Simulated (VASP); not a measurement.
Write the native input for VASP 6.6.1 that does the following.

* Task: single point
* Functional: PBE
* Potentials or basis: VASP PAW PBE potentials, release 64 (Al, As)
* Cutoff: 400 eV
* k mesh: 8 × 6 × 1
* Occupations: gaussian, width 0.05 eV
* Spin: no spin polarisation
* Dipole correction: yes
* Further INCAR settings: ALGO = Normal; EDIFF = 1e-06; NBANDS = 26; NELMDL = -8

The structure of AlAs lies in POSCAR:

```
AlAs
1.0
    4.0501042806      0.0000000000      0.0000000000
    0.0000000000      5.7277124271      0.0000000000
    0.0000000000      0.0000000000     24.4949605728
Al As
4 4
Direct
    0.0000000000      0.2211019525      0.2758376263
    0.5000000000      0.6390653463      0.3325863016
    0.0000000000      0.1463061463      0.4209501977
    0.5000000000      0.6049635628      0.5061766921
    0.5000000000      0.4215473656      0.2450455492
    0.0000000000      0.8892229749      0.3389160718
    0.5000000000      0.3967547965      0.4180408241
    0.0000000000      0.9104631894      0.5067593650
```

One way to write it, as run:

INCAR

```
SYSTEM = AlAs
PREC = Accurate
ENCUT = 400
EDIFF = 1E-6
ISMEAR = 0
SIGMA = 0.05
LREAL = .False.
LASPH = .True.
NELM = 120
ALGO = Normal
ISIF = 2
LWAVE = .False.
LCHARG = .False.
LDIPOL = .True.
IDIPOL = 3
DIPOL = 0.5 0.5 0.381
GGA = PE
NBANDS = 26
GGA_COMPAT = .False.
NELMDL = -8
```

KPOINTS

```
Automatic mesh
0
Gamma
  8 6 1
  0 0 0
```

Potentials or basis: VASP PAW PBE potentials, release 64 (Al, As).

Command:

```bash
$ cat potpaw_PBE.64/Al/POTCAR potpaw_PBE.64/As/POTCAR > POTCAR
$ mpirun -np 1 vasp_std > vasp.out
```

It gave:

The largest force is 2.553 eV/Å and the band gap on the k mesh is 0.13 eV.

Caveat: semilocal functionals underestimate gaps, and a narrow one can read as zero.

Wall time 6.1 min on 1 thread of Intel(R) Xeon(R) Processor (Emerald Rapids) (shared host), peak memory 0.52 GiB.
